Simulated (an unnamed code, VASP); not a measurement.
# Mg5ZnO6 in VASP and in the unnamed code

```xyz
12
Lattice="3.0183 -0.0016 -0.0004 -0.0016 3.0182 0.0007 -0.0018 0.0031 12.7942" Properties=species:S:1:pos:R:3 pbc="T T T"
Mg   -0.0012    0.0020    8.5164
Mg    1.5074    1.5099    6.3973
Mg   -0.0022    3.0193    4.2786
Mg    1.5080    1.5089    2.1327
Mg    1.5069    1.5107   10.6618
Zn   -0.0016    3.0182    0.0007
O    -0.0009    0.0015    6.3971
O     1.5076    1.5094    4.2730
O     3.0178   -0.0009    2.1615
O     1.5083    1.5083    0.0002
O     3.0168    0.0008   10.6319
O     1.5072    1.5102    8.5216
```

Change from the starting cell: cell x1, atoms moved at random (sigma 0.05 Å) and cell strained at random (1.5 %), then relaxed without symmetry.

Alike in both runs: functional PBE; k mesh 4 × 4 × 1; occupations gaussian, width 0.1 eV; no spin polarisation.

The unnamed code relaxed the structure, and its values are those at the end. VASP's run is a single point on that final structure, the one shown.

|  | VASP | unnamed code |
| --- | --- | --- |
| version | VASP 6.6.1 | unnamed code |
| potentials or method | VASP PAW PBE potentials, release 64 (Mg, Zn, O) | scalar-relativistic, plane waves, PAW |
| plane-wave cutoff (eV) | 520 | 420 |
| valence electrons in the cell | 58 | 98 |

VASP gave:

```
gap on the k mesh at the Fermi level (eV) : 2.65
least direct gap on the mesh (eV)         : 3.46
pressure (GPa)                            : -0.4
rms of the force components (eV/Å)        : 0.010
```

**Question.** Estimate the unnamed code's values.

**Answer.** gap on the k mesh at the Fermi level (eV): 2.67; least direct gap on the mesh (eV): 3.48; pressure (GPa): 0.1; rms of the force components (eV/Å): 0.001.

The functional is the same, so the differences come from potentials, cutoffs and numerics. VASP's potentials hold 58 valence electrons a cell and the unnamed code's 98, so a difference there can come from the potentials and not from the codes.

The k mesh is coarse, so the values compare programs but aren't converged.

Time and hardware:

|  | VASP | unnamed code |
| --- | --- | --- |
| wall time | not given | 79 s |
| run on | 1 core | 1 thread |
| processor | AMD EPYC 7R13 (Zen 3) | Intel Xeon at 2.5 GHz (Skylake/Cascade Lake) |
| launch command | `mpirun -np 1 vasp_std > vasp.out` | `dft run input.yaml --threads 1 --pin off --max-ram 2560MiB --backend cpu --events-out ev --progress --plain --runs-dir out` |

Each time is that of a single run on a shared host, so it is rough. The unnamed code's time covers its whole relaxation, of 6 steps. The unnamed code was a development build.
